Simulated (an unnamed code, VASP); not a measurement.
**HfO2 in VASP and in the unnamed code**

File POSCAR:

```
HfO2
1.0
    3.5766926640      0.0000000000      0.0000000000
    0.0000000000      3.5766926640      0.0000000000
    0.0000000000      0.0000000000      5.2022243965
Hf O
2 4
Direct
    0.5000000000      0.5000000000      0.5000000000
    0.0000000000      0.0000000000      0.0000000000
    0.0000000000      0.5000000000      0.6962101057
    0.5000000000      0.0000000000      0.8037898943
    0.5000000000      0.0000000000      0.3037898943
    0.0000000000      0.5000000000      0.1962101057
```

INCAR.step1

```
PREC = Accurate ; ENCUT = 520
EDIFF = 1E-5 ; ISMEAR = 0
SIGMA = 0.01 ; LREAL = False
LASPH = True ; NELM = 80
ALGO = Normal ; ISIF = 2
LWAVE = True ; LCHARG = False
NBANDS = 31 ; GGA = PE
KPAR = 2
```

Contents of INCAR.step2:

```
PREC = Accurate ; ENCUT = 520
EDIFF = 1E-6 ; ISMEAR = 0
SIGMA = 0.01 ; LREAL = False
LASPH = True ; NELM = 80
ALGO = Normal ; ISIF = 2
LWAVE = False ; LCHARG = False
GGA = PE ; LHFCALC = True
HFSCREEN = 0.2079 ; PRECFOCK = Fast
NBANDS = 31 ; ISTART = 1
KPAR = 2
```

The input KPOINTS:

```
regular mesh
0
Gamma
  4 4 4
```

Input for the unnamed code:

```yaml
crystal:
  lattice:
    - [3.576692664, 0.0, 0.0]
    - [0.0, 3.576692664, 0.0]
    - [0.0, 0.0, 5.2022243965]
  atoms:
    - { symbol: Hf, position: [0.5, 0.5, 0.5] }
    - { symbol: Hf, position: [0.0, 0.0, 0.0] }
    - { symbol: O, position: [0.0, 0.5, 0.6962101057] }
    - { symbol: O, position: [0.5, 0.0, 0.8037898943] }
    - { symbol: O, position: [0.5, 0.0, 0.3037898943] }
    - { symbol: O, position: [0.0, 0.5, 0.1962101057] }
kpoints:
  mp_grid: { grid: [4, 4, 4] }
  band_path:
    path:
      - [0.0, 0.0, 0.0]
      - [0.0, 0.5, 0.0]
      - [0.5, 0.5, 0.0]
      - [0.0, 0.0, 0.5]
      - [0.0, 0.5, 0.5]
      - [0.5, 0.5, 0.5]
    npoints: 1
hamiltonian:
  xc: hse06
scf:
  occupations: { method: fixed }
  n_extra_bands: 5
output:
  forces: true
  stress: true
  eigenvalues: true
```

Alike in both runs: task single point; functional HSE06; k mesh 4 × 4 × 4; no spin polarisation.

|  | VASP | unnamed code |
| --- | --- | --- |
| version | VASP 6.6.1 | unnamed code |
| potentials or method | VASP PAW PBE potentials, release 64 (Hf_pv, O) | plane waves, PAW |
| plane-wave cutoff (eV) | 520 | 420 |
| occupations | gaussian, width 0.01 eV | fixed |
| valence electrons in the cell | 44 | 76 |

|  | VASP | unnamed code | unnamed code less VASP |
| --- | --- | --- | --- |
| gap on the k mesh at the Fermi level (eV) | 6.30 | 6.37 | +0.072 |
| pressure (GPa) | -4.6 | -0.1 | +4.47 |
| traceless stress, the component that is largest in VASP (GPa) | 0.07 | -0.25 | -0.324 |
| rms of the force components (eV/Å) | 0.026 | 0.020 | -0.0053 |

Atom by atom the forces differ by 0.046 eV/Å (rms over components). One of these differences is far larger than is usual between the two programs; its cause wasn't traced. VASP's potentials hold 44 valence electrons a cell and the unnamed code's 76, so a difference there can come from the potentials and not from the codes. The unnamed code's warnings: stress exchange threshold loose, stress scf threshold loose.

The k mesh is coarse, so the values compare programs but aren't converged. Neither program's run includes spin-orbit coupling.

Run times:

- unnamed code: 112 s of wall time on 4 threads of an Intel Xeon at 2.5 GHz (Skylake/Cascade Lake), started by `dft run input.yaml --threads 4 --pin off --max-ram 4608MiB --backend cpu --events-out ev --progress --plain --runs-dir out`.

Each time is that of a single run on a host shared with other jobs, which can slow it. A time includes anything else that the run computed. The unnamed code was a development build. These times show the scale of the cost.
